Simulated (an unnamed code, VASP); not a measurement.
One calculation of In3SbTe2, two programs

```
In Sb Te
1.0
     6.00848    0.00000    0.00000
    -3.00424    5.20350    0.00000
     0.00000    0.00000    6.25425
In Sb Te
3 1 2
Direct
  0.50000 0.00000 0.84469
  0.00000 0.50000 0.84469
  0.50000 0.50000 0.84469
  0.00000 0.00000 0.22251
  0.33333 0.66667 0.30451
  0.66667 0.33333 0.30451
```

Alike in both runs: task relaxation of cell and atoms; functional PBE; k mesh 6 × 6 × 6; occupations gaussian, width 0.1 eV; no spin polarisation.

|  | VASP | unnamed code |
| --- | --- | --- |
| version | VASP 6.6.1 | unnamed code |
| potentials or method | VASP PAW PBE potentials, release 64 (In_d, Sb, Te) | scalar-relativistic, plane waves, PAW |
| plane-wave cutoff (eV) | 600 | 420 |
| valence electrons in the cell | 56 | 86 |

```tsv
	VASP	unnamed code	unnamed code less VASP
gap on the k mesh at the Fermi level, each at its own relaxed structure (eV)	none	none	-
relaxed volume (Å³/atom)	32.24	32.22	-0.022
relaxed length of the cell vector where the two differ most in proportion (Å)	6.067	6.062	-0.0041
```

A gap of «none» marks a metal or a gap that the smearing closes. VASP's potentials hold 56 valence electrons a cell and the unnamed code's 86, so a difference there can come from the potentials and not from the codes.

Neither program's run includes spin-orbit coupling.

How long it took:

- unnamed code: 102 s of wall time on 1 thread of an Intel Xeon Platinum 8488C (Sapphire Rapids), started by `dft run input.yaml --threads 1 --pin off --max-ram 2560MiB --backend cpu --events-out ev --progress --plain --runs-dir out`.

Each run was timed once on a host shared with other jobs, which can slow it. The unnamed code's time covers its whole relaxation, of 6 steps. The unnamed code was a development build.
